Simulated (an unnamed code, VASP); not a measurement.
This is a calculation of C for VASP 6.6.1.

Contents of INCAR:

```
ALGO = Normal
EDIFF = 1E-6
ENCUT = 520
GGA = RE
ISIF = 2
ISMEAR = -1
LASPH = T
LCHARG = T
LELF = T
LREAL = F
LVHAR = T
LWAVE = F
NBANDS = 36
NELM = 60
PREC = Accurate
SIGMA = 0.05
```

Contents of KPOINTS:

```
k-points
0
Gamma
  12 12 3
```

The input POSCAR:

```
C
1.0
    2.5552893324      0.0000000000      0.0000000000
   -1.2776446662      2.2129454759      0.0000000000
    0.0000000000      0.0000000000     12.5182936458
C
12
Direct
    0.6666666667      0.3333333333      0.3541700000
    0.3333333333      0.6666666667      0.8541700000
    0.6666666667      0.3333333333      0.1458300000
    0.3333333333      0.6666666667      0.6458300000
    0.6666666667      0.3333333333      0.4791700000
    0.3333333333      0.6666666667      0.9791700000
    0.6666666667      0.3333333333      0.0208300000
    0.3333333333      0.6666666667      0.5208300000
    0.0000000000      0.0000000000      0.8125000000
    0.0000000000      0.0000000000      0.3125000000
    0.0000000000      0.0000000000      0.6875000000
    0.0000000000      0.0000000000      0.1875000000
```

Potentials or basis: VASP PAW PBE potentials, release 64 (C).

Command:

```bash
$ cat potpaw_PBE.64/C/POTCAR > POTCAR
$ mpirun -np 1 vasp_std > vasp.out
```

Q: Set up the same calculation for the unnamed code. Potentials there: unnamed-code PAW.

A: As run (the cutoff follows the program's own potentials):

input.yaml

```yaml
crystal:
  lattice:
    - [2.5552893324, 0.0, 0.0]
    - [-1.2776446662, 2.2129454759, 0.0]
    - [0.0, 0.0, 12.5182936458]
  atoms:
    - { symbol: C, position: [0.6666666667, 0.3333333333, 0.35417] }
    - { symbol: C, position: [0.3333333333, 0.6666666667, 0.85417] }
    - { symbol: C, position: [0.6666666667, 0.3333333333, 0.14583] }
    - { symbol: C, position: [0.3333333333, 0.6666666667, 0.64583] }
    - { symbol: C, position: [0.6666666667, 0.3333333333, 0.47917] }
    - { symbol: C, position: [0.3333333333, 0.6666666667, 0.97917] }
    - { symbol: C, position: [0.6666666667, 0.3333333333, 0.02083] }
    - { symbol: C, position: [0.3333333333, 0.6666666667, 0.52083] }
    - { symbol: C, position: [0.0, 0.0, 0.8125] }
    - { symbol: C, position: [0.0, 0.0, 0.3125] }
    - { symbol: C, position: [0.0, 0.0, 0.6875] }
    - { symbol: C, position: [0.0, 0.0, 0.1875] }
hamiltonian:
  xc: revpbe
  pseudopotentials: { kind: paw }
kpoints:
  mp_grid: { grid: [12, 12, 3] }
scf:
  occupations: { method: fermi_dirac, width: 0.05 }
output:
  forces: true
  stress: true
  eigenvalues: true
```

Potentials or basis: unnamed-code PAW.

The run is started by

```sh
$ dft run input.yaml --threads 2 --pin off --max-ram 5120MiB --backend cpu --events-out ev --progress --plain --runs-dir out
```

Both were run:

|  | VASP | unnamed code | unnamed code less VASP |
| --- | --- | --- | --- |
| gap on the k mesh at the Fermi level (eV) | 4.27 | 4.28 | +0.013 |
| least direct gap on the mesh (eV) | 5.21 | 5.22 | +0.012 |
| pressure (GPa) | -9.2 | -9.6 | -0.43 |
| traceless stress, the component that is largest in VASP (GPa) | 4.89 | 4.90 | +0.004 |
| rms of the force components (eV/Å) | 0.141 | 0.140 | -0.0002 |

VASP's potentials were made for PBE, not for revPBE. Atom by atom the forces differ by 0.000 eV/Å (rms over components).

Noted on the unnamed code's run: odd divisions of the mesh miss points on the zone boundary, where band edges often lie, so the gap on the mesh can be too wide.

Run times:

|  | VASP | unnamed code |
| --- | --- | --- |
| wall time | not given | 2.6 s |
| run on | 1 core | 2 threads |
| processor | AMD EPYC 7R13 (Zen 3) | Arm Neoverse V1 |
| launch command | `mpirun -np 1 vasp_std > vasp.out` | `dft run input.yaml --threads 2 --pin off --max-ram 5120MiB --backend cpu --events-out ev --progress --plain --runs-dir out` |

Each time is that of a single run on a host shared with other jobs, which can slow it. A time includes anything else that the run computed. The unnamed code was a development build. These times show the scale of the cost.
